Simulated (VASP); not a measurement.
# ZnSe (F-43m) in VASP: a series of runs

The runs below take ZnSe through single point, relaxation of volume and atoms at fixed shape, with r2SCAN+U.

Program: VASP 6.6.1. These are calculated values, not measurements. Logs are shortened: lines on timing, memory, paths and dates and some standing lists are left out, and cuts for length are marked.

### 1 The cell of the first run

It takes space group F-43m (No. 216, cubic). Conventional cell: a = 5.710 Å, b = 5.710 Å, c = 5.710 Å, α = 90.00°, β = 90.00°, γ = 90.00°. Within 3.3 Å of Zn (site symmetry -43m) lie 4 Se at 2.47 Å. Se (site symmetry -43m) has 4 Zn at 2.47 Å within 3.3 Å.

### 2 Single point, r2SCAN+U

The input, POSCAR:

```
ZnSe
1.0
    0.0000000000      2.8552149300      2.8552149300
    2.8552149300      0.0000000000      2.8552149300
    2.8552149300      2.8552149300      0.0000000000
Zn Se
1 1
Direct
    0.0000000000      0.0000000000      0.0000000000
    0.2500000000      0.2500000000      0.2500000000
```

The input, INCAR.step1:

```
SYSTEM = ZnSe
ALGO = Normal
EDIFF = 1E-5
ENCUT = 550
GGA = PE
GGA_COMPAT = .FALSE.
ISMEAR = 0
LASPH = .TRUE.
LCHARG = .FALSE.
LDAU = .TRUE.
LDAUJ = 0.9 0
LDAUL = 2 -1
LDAUTYPE = 1
LDAUU = 4.9 0
LREAL = .FALSE.
LWAVE = .TRUE.
NBANDS = 16
NELM = 200
PREC = Accurate
SIGMA = 0.01
```

The input, INCAR.step2:

```
SYSTEM = ZnSe
ALGO = Normal
EDIFF = 1E-6
ENCUT = 550
GGA_COMPAT = .FALSE.
ISIF = 2
ISMEAR = 0
ISTART = 1
LASPH = .TRUE.
LCHARG = .FALSE.
LDAU = .TRUE.
LDAUJ = 0.9 0
LDAUL = 2 -1
LDAUPRINT = 1
LDAUTYPE = 1
LDAUU = 4.9 0
LMIXTAU = .TRUE.
LREAL = .FALSE.
LWAVE = .FALSE.
METAGGA = R2SCAN
NBANDS = 16
NELM = 200
PREC = Accurate
SIGMA = 0.01
```

The input, KPOINTS:

```
k-points
0
G
  3 3 3
  0 0 0
```

Potentials or basis: VASP PAW PBE potentials, release 64 (Zn, Se).

The run is started by

```sh
cat potpaw_PBE.64/Zn/POTCAR potpaw_PBE.64/Se/POTCAR > POTCAR
cp INCAR.step1 INCAR
mpirun -np 1 vasp_std > vasp.out
cp INCAR.step2 INCAR
mpirun -np 1 vasp_std > vasp.out
```

OUTCAR:

```text
SYSTEM = ZnSe
   EDIFF = 1E-6
   ENCUT = 550
   ISIF = 2
   ISMEAR = 0
   ISTART = 1
   LASPH = .TRUE.
   LREAL = .FALSE.
   METAGGA = R2SCAN
   NELM = 200
   PREC = Accurate

 ion  position               nearest neighbor table
   1  0.000  0.000  0.000-   2 2.47   2 2.47   2 2.47   2 2.47
   2  0.250  0.250  0.250-   1 2.47   1 2.47   1 2.47   1 2.47

  LATTYP: Found a face centered cubic cell.
 ALAT       =     5.7104298600

  Lattice vectors:

 A1 = (   0.0000000000,   2.8552149300,   2.8552149300)
 A2 = (   2.8552149300,   0.0000000000,   2.8552149300)
 A3 = (   2.8552149300,   2.8552149300,   0.0000000000)

Analysis of symmetry for initial positions (statically):
=====================================================================
 Subroutine PRICEL returns:
 Original cell was already a primitive cell.

 Routine SETGRP: Setting up the symmetry group for a
 face centered cubic supercell.

 Subroutine GETGRP returns: Found 24 space group operations
 (whereof 24 operations were pure point group operations)
 out of a pool of 48 trial point group operations.

The static configuration has the point symmetry T_d .

Analysis of symmetry for dynamics (positions and initial velocities):
=====================================================================
 Subroutine PRICEL returns:
 Original cell was already a primitive cell.

 Routine SETGRP: Setting up the symmetry group for a
 face centered cubic supercell.

 Subroutine GETGRP returns: Found 24 space group operations
 (whereof 24 operations were pure point group operations)
 out of a pool of 48 trial point group operations.

The dynamic configuration has the point symmetry T_d .

 Subroutine INISYM returns: Found 24 space group operations
 (whereof 24 operations are pure point group operations),
 and found     1 'primitive' translations

----------------------------------------------------------------------------------------

                                     Primitive cell

  volume of cell :      46.5529

  direct lattice vectors                    reciprocal lattice vectors
     0.000000000  2.855214930  2.855214930    -0.175118165  0.175118165  0.175118165
     2.855214930  0.000000000  2.855214930     0.175118165 -0.175118165  0.175118165
     2.855214930  2.855214930  0.000000000     0.175118165  0.175118165 -0.175118165

  length of vectors
     4.037883677  4.037883677  4.037883677     0.303313560  0.303313560  0.303313560

  position of ions in fractional coordinates (direct lattice)
     0.000000000  0.000000000  0.000000000
     0.250000000  0.250000000  0.250000000

  ion indices of the primitive-cell ions
   primitive index   ion index
                 1           1
                 2           2

----------------------------------------------------------------------------------------

 KPOINTS: k-points

Automatic generation of k-mesh.
 Grid dimensions read from file:
 generate k-points for:    3    3    3

 Generating k-lattice:

  Cartesian coordinates                     Fractional coordinates (reciprocal lattice)
    -0.058372722  0.058372722  0.058372722     0.333333333  0.000000000  0.000000000
     0.058372722 -0.058372722  0.058372722     0.000000000  0.333333333  0.000000000
     0.058372722  0.058372722 -0.058372722     0.000000000  0.000000000  0.333333333

  Length of vectors
     0.101104520  0.101104520  0.101104520

  Shift w.r.t. Gamma in fractional coordinates (k-lattice)
     0.000000000  0.000000000  0.000000000

 Subroutine IBZKPT returns following result:
 ===========================================

 Found      4 irreducible k-points:

 Following reciprocal coordinates:
            Coordinates               Weight
  0.000000  0.000000  0.000000      1.000000
  0.333333  0.000000  0.000000      8.000000
  0.333333  0.333333  0.000000      6.000000
 -0.333333  0.333333  0.000000     12.000000
   k-points           NKPTS =      4   k-points in BZ     NKDIM =      4   number of bands    NBANDS=     16
   number of dos      NEDOS =    301   number of ions     NIONS =      2
   total plane-waves  NPLWV =  32768
   dimension x,y,z NGX =    32 NGY =   32 NGZ =   32
   dimension x,y,z NGXF=    64 NGYF=   64 NGZF=   64
   ions per type =               1   1
   NGX,Y,Z   is equivalent  to a cutoff of  13.17, 13.17, 13.17 a.u.
   NGXF,Y,Z  is equivalent  to a cutoff of  26.35, 26.35, 26.35 a.u.
 SYSTEM =  ZnSe
   PREC   = accura    normal or accurate (medium, high low for compatibility)
   ISTART =      1    job   : 0-new  1-cont  2-samecut
   ICHARG =      0    charge: 1-file 2-atom 10-const
   ISPIN  =      1    spin polarized calculation?
   LNONCOLLINEAR =      F non collinear calculations
   LSORBIT =      F    spin-orbit coupling
   LASPH  =      T    aspherical Exc in radial PAW
   ENCUT  =  550.0 eV  40.42 Ry    6.36 a.u.   7.72  7.72  7.72*2*pi/ulx,y,z
   NELM   =    200;   NELMIN=  2; NELMDL=  0     # of ELM steps
   EDIFF  = 0.1E-05   stopping-criterion for ELM
   LREAL  =      F    real-space projection
   EDIFFG = 0.1E-04   stopping-criterion for IOM
   NSW    =      0    number of steps for IOM
   IBRION =     -1    ionic relax: 0-MD 1-quasi-New 2-CG
   NFREE  =      0    steps in history (QN), initial steepest desc. (CG)
   ISIF   =      2    stress and relaxation
   ISYM   =      2    0-nonsym 1-usesym 2-fastsym
   POTIM  = 0.5000    time-step for ionic-motion
   TEBEG  =    0.0;   TEEND  =   0.0 temperature during run
   PSTRESS=    0.0 pullay stress
   NELECT =      18.0000    total number of electrons
   NUPDOWN=      -1.0000    fix difference up-down
   EMIN   =  10.00;   EMAX   =-10.00  energy-range for DOS
   EFERMI =   0.00;   METHOD = LEGACY
   ISMEAR =     0;   SIGMA  =   0.01  broadening in eV -4-tet -1-fermi 0-gaus
   EFERMI_NEDOS =   21; number of points for ismear=-14 and -15
   IALGO  =     38    algorithm
   IMIX   =      4    mixing-type and parameters
     AMIX     =   0.40;   BMIX     =  1.00
     AMIX_MAG =   1.60;   BMIX_MAG =  1.00
  volume/ion in A,a.u.               =      23.28       157.08
  Fermi-wavevector in a.u.,A,eV,Ry     =   1.192661  2.253802 19.353461  1.422439
  Thomas-Fermi vector in A             =   2.328693
   LORBIT       =      0    0 simple, 1 ext, 2 COOP (PROOUT), +10 PAW based schemes
 LDA+U is selected, type is set to LDAUTYPE =  1
   angular momentum for each species LDAUL =     2   -1
   U (eV)           for each species LDAUU =   4.9  0.0
   J (eV)           for each species LDAUJ =   0.9  0.0
   METAGGA = R2SCAN    functional components
   LHFCALC =     F    Hartree Fock is set to
   AEXX    =    0.0000 exact exchange contribution
   IVDW    =     0    specifies the selected vdW correction
   LEPSILON=     F    determine dielectric tensor
   LRPA    =     F    only Hartree local field effects (RPA)
 non-spin polarized calculation
 Gauss-broadening in eV      SIGMA  =   0.01
  energy-cutoff  :      550.00
  volume of cell :       46.55
 maximum number of plane-waves:      1363
   NGX = 15   NGY = 15   NGZ = 15

atom =   1  type =  1  l = 2

 onsite density matrix

spin component  1

  0.9937  0.0000  0.0000 -0.0000 -0.0000
  0.0000  0.9937 -0.0000  0.0000 -0.0000
  0.0000 -0.0000  0.9821 -0.0000  0.0000
 -0.0000  0.0000 -0.0000  0.9937 -0.0000
 -0.0000 -0.0000  0.0000 -0.0000  0.9821

spin component  2

  0.9937  0.0000  0.0000 -0.0000 -0.0000
  0.0000  0.9937 -0.0000  0.0000 -0.0000
  0.0000 -0.0000  0.9821 -0.0000  0.0000
 -0.0000  0.0000 -0.0000  0.9937 -0.0000
 -0.0000 -0.0000  0.0000 -0.0000  0.9821

 occupancies and eigenvectors

  o =  0.9821  v =  0.0000  0.0000 -0.1974  0.0000  0.9803  0.0000  0.0000  0.0000  0.0000  0.0000      0.0000  0.0000  0.0000  0.0000  0.0000  0.0000  0.0000  0.0000  0.0000  0.0000
  o =  0.9821  v =  0.0000  0.0000  0.0000  0.0000  0.0000  0.0000  0.0000 -0.1974  0.0000  0.9803      0.0000  0.0000  0.0000  0.0000  0.0000  0.0000  0.0000  0.0000  0.0000  0.0000
  o =  0.9821  v =  0.0000 -0.0000  0.9803 -0.0000  0.1974  0.0000  0.0000  0.0000  0.0000  0.0000      0.0000  0.0000  0.0000  0.0000  0.0000  0.0000  0.0000  0.0000  0.0000  0.0000
  o =  0.9821  v =  0.0000  0.0000  0.0000  0.0000  0.0000  0.0000 -0.0000  0.9803 -0.0000  0.1974      0.0000  0.0000  0.0000  0.0000  0.0000  0.0000  0.0000  0.0000  0.0000  0.0000
  o =  0.9937  v =  1.0000  0.0000  0.0000  0.0000  0.0000  0.0000  0.0000  0.0000  0.0000  0.0000      0.0000  0.0000  0.0000  0.0000  0.0000  0.0000  0.0000  0.0000  0.0000  0.0000
  o =  0.9937  v =  0.0000  0.0000  0.0000  0.0000  0.0000  1.0000  0.0000  0.0000  0.0000  0.0000      0.0000  0.0000  0.0000  0.0000  0.0000  0.0000  0.0000  0.0000  0.0000  0.0000
  o =  0.9937  v =  0.0000 -0.0046 -0.0000 -1.0000  0.0000  0.0000  0.0000  0.0000  0.0000  0.0000      0.0000  0.0000  0.0000  0.0000  0.0000  0.0000  0.0000  0.0000  0.0000  0.0000
  o =  0.9937  v =  0.0000  0.0000  0.0000  0.0000  0.0000  0.0000 -0.0046 -0.0000 -1.0000  0.0000      0.0000  0.0000  0.0000  0.0000  0.0000  0.0000  0.0000  0.0000  0.0000  0.0000
  o =  0.9937  v =  0.0000  0.0000  0.0000  0.0000  0.0000  0.0000  1.0000  0.0000 -0.0046 -0.0000      0.0000  0.0000  0.0000  0.0000  0.0000  0.0000  0.0000  0.0000  0.0000  0.0000
  o =  0.9937  v =  0.0000  1.0000  0.0000 -0.0046 -0.0000  0.0000  0.0000  0.0000  0.0000  0.0000      0.0000  0.0000  0.0000  0.0000  0.0000  0.0000  0.0000  0.0000  0.0000  0.0000

 number of electron      18.0000007 magnetization

 Free energy of the ion-electron system (eV)
  ---------------------------------------------------
  ext. energy  EPLUGINS =         0.00000000
  ---------------------------------------------------
  free energy    TOTEN  =       -24.37561437 eV

  energy without entropy =      -24.37561437  energy(sigma->0) =      -24.37561437

 E-fermi :   1.1075     XC(G=0):  -9.7536

 val. band max:        1.0135909275   @ k =   0.0000   0.0000   0.0000
 cond. band min:       2.9776821800   @ k =   0.0000   0.0000   0.0000
 fundamental gap:      1.9640912526
 Fermi energy:         1.1075344437

 k-point     1 :       0.0000    0.0000    0.0000
  band No.  band energies     occupation
      1     -12.3419      2.00000
      2      -7.1061      2.00000
      3      -7.1061      2.00000
      4      -7.1061      2.00000
      5      -6.7734      2.00000
      6      -6.7734      2.00000
[... 8 lines left out ...]
     15      12.8227      0.00000
     16      12.8227      0.00000

 k-point     2 :       0.3333    0.0000    0.0000
  band No.  band energies     occupation
      1     -11.8209      2.00000
      2      -7.0463      2.00000
      3      -7.0463      2.00000
      4      -6.8488      2.00000
      5      -6.7716      2.00000
      6      -6.7716      2.00000
[... 8 lines left out ...]
     15      12.5553      0.00000
     16      12.5553      0.00000

 k-point     3 :       0.3333    0.3333    0.0000
  band No.  band energies     occupation
      1     -11.6478      2.00000
      2      -6.9709      2.00000
      3      -6.9709      2.00000
      4      -6.9441      2.00000
      5      -6.7478      2.00000
      6      -6.7444      2.00000
[... 8 lines left out ...]
     15      14.4821      0.00000
     16      16.9492      0.00000

 k-point     4 :      -0.3333    0.3333    0.0000
  band No.  band energies     occupation
      1     -11.4471      2.00000
      2      -6.9895      2.00000
      3      -6.9658      2.00000
      4      -6.8162      2.00000
      5      -6.7680      2.00000
      6      -6.5179      2.00000
[... 8 lines left out ...]
     15      12.6356      0.00000
     16      17.3314      0.00000

------------------------ aborting loop because EDIFF is reached ----------------------------------------

  FORCE on cell =-STRESS in cart. coord.  units (eV):
  Direction    XX          YY          ZZ          XY          YZ          ZX
  --------------------------------------------------------------------------------------
  -------------------------------------------------------------------------------------
  Total       -0.3116547     -0.3116547     -0.3116547      0.0000000     -0.0000000     -0.0000000
  in kB      -10.7260031    -10.7260031    -10.7260031      0.0000000     -0.0000000     -0.0000000
  external PRESSURE =     -10.7260031 kB  Pullay stress =       0.0000000 kB

 VOLUME and BASIS-vectors are now :
 -----------------------------------------------------------------------------
  energy-cutoff  :      550.00
  volume of cell :       46.55
      direct lattice vectors                 reciprocal lattice vectors
     0.000000000  2.855214930  2.855214930    -0.175118165  0.175118165  0.175118165
     2.855214930  0.000000000  2.855214930     0.175118165 -0.175118165  0.175118165
     2.855214930  2.855214930  0.000000000     0.175118165  0.175118165 -0.175118165

 POSITION                                       TOTAL-FORCE (eV/Angst)
 -----------------------------------------------------------------------------------
      0.00000      0.00000      0.00000        -0.000000      0.000000      0.000000
      1.42761      1.42761      1.42761         0.000000     -0.000000     -0.000000
 -----------------------------------------------------------------------------------
    total drift:                                0.000000      0.000000      0.000000

  FREE ENERGIE OF THE ION-ELECTRON SYSTEM (eV)
  ---------------------------------------------------
  free  energy   TOTEN  =       -24.3756143740 eV

  energy  without entropy=      -24.3756143740  energy(sigma->0) =      -24.37561437
```

Wall time 32 s (1 thread of Intel Xeon (Emerald Rapids), shared host); peak memory 0.19 GiB.

Results:

- Free energy: -24.3756 eV
- Pressure: -1.1 GPa
- Band gap on the k mesh: 1.96 eV

Levels at points of the mesh, in eV from the valence-band top:
```csv
k point,band 6,band 7,band 8,band 9,band 10,band 11,band 12,band 13
"(0.00, 0.00, 0.00)",-7.79,0.00,0.00,0.00,1.96,6.50,6.50,6.50
```

Eigenvalues of the final occupation matrices:
```csv
site,spin,trace,eigenvalues
site 1 d,1,4.95,0.98 0.98 0.99 0.99 0.99
site 1 d,2,4.95,0.98 0.98 0.99 0.99 0.99
```

Caveat: the k points lie up to 0.64 Å⁻¹ apart; the PAW data sets were made with another functional, which shifts forces and pressure a little.

(Part 1 of 2 ends here.)
